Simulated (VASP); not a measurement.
Runs of VASP 6.6.1 on AlCo. The structure is that of space group Pm-3m (No. 221), or close to it. The cells are those of the table. 

```tsv
cell	gap on the mesh (eV)	pressure (GPa)
a = 2.819, b = 2.819, c = 2.735 Å, 2 atoms	none	(b)
a = 2.819, b = 2.819, c = 2.862 Å, 2 atoms	none	(a)
a = 2.735, b = 2.735, c = 2.819 Å, 2 atoms	none	14.0
a = 2.777, b = 2.777, c = 2.819 Å, 2 atoms	none	7.2
a = 2.904, b = 2.904, c = 2.735 Å, 2 atoms	none	-4.4
```

Alike in all rows: task single point; level PBEsol; potentials or basis VASP PAW PBE potentials, release 64 (Al, Co); no spin polarisation; k mesh 16 × 16 × 16; cutoff (eV) 520; smearing gaussian 0.15 eV.

Problem. Estimate the missing entries.

Solution. (a) -2.1; (b) 7.3.

Caveats: the PAW data sets were made with another functional, which shifts forces and pressure a little; the run has no spin polarisation; the cell stands under pressure (at least some runs); the cell stands under tension (at least some runs).

A gap of «none» marks levels without a gap at the run's occupations.

Timing: 5 timed runs behind this (PBEsol single point; inputs of 2 atoms) needed 98 s to 2.4 min of wall time each (median 2.1 min), on one MPI rank of Intel Xeon 8259CL. Launch command: `mpirun -np 1 vasp_std > vasp.out`. The hosts were shared with other jobs, which can slow a run.
